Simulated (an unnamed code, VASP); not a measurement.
# One calculation of SnO2, two programs

```xyz
3
Lattice="1.5524 0.8963 5.1846 -1.5524 0.8963 5.1846 0.0000 -1.7926 5.1846" Properties=species:S:1:pos:R:3 pbc="T T T"
Sn    0.0000    0.0000    7.7770
O     0.0000    0.0000    3.6889
O     0.0000    0.0000   11.8650
```

Change from the starting cell: strain -0.040 along x and y, +0.080 along z, atoms carried along.

Alike in both runs: task single point; functional r2SCAN; k mesh 12 × 12 × 12; occupations gaussian, width 0.05 eV; no spin polarisation.

|  | VASP | unnamed code |
| --- | --- | --- |
| version | VASP 6.6.1 | unnamed code |
| potentials or method | VASP PAW PBE potentials, release 64 (Sn_d, O) | scalar-relativistic, plane waves, PAW |
| plane-wave cutoff (eV) | 520 | 500 |
| valence electrons in the cell | 26 | 26 |

VASP gave:

| Property | Result |
| --- | --- |
| gap on the k mesh at the Fermi level (eV) | 3.21 |
| least direct gap on the mesh (eV) | 3.46 |
| pressure (GPa) | 1.7 |
| traceless stress, the component that is largest in VASP (GPa) | -10.61 |
| rms of the force components (eV/Å) | 0.450 |

**Question.** What did the unnamed code give for the same quantities?

**Answer.** gap on the k mesh at the Fermi level (eV): 3.22; least direct gap on the mesh (eV): 3.47; pressure (GPa): 0.6; traceless stress, the component that is largest in VASP (GPa): -10.07; rms of the force components (eV/Å): 0.496.

VASP's potentials were made for PBE, not for r2SCAN. Atom by atom the forces differ by 0.045 eV/Å (rms over components). With one functional, cell and mesh, what is left measures potentials, basis and numerics.

How long it took:

|  | VASP | unnamed code |
| --- | --- | --- |
| wall time | not given | 11 s |
| run on | 1 core | 1 thread |
| processor | Intel Xeon 6975P-C (Granite Rapids) | Intel Xeon at 2.7 GHz |
| launch command | `mpirun -np 1 vasp_std > vasp.out` | `dft run input.yaml --threads 1 --pin off --max-ram 2560MiB --backend cpu --events-out ev --progress --plain --runs-dir out` |

Each run was timed once on a shared host, so it is rough. A time includes anything else that the run computed. The unnamed code was a development build. These times show the scale of the cost.
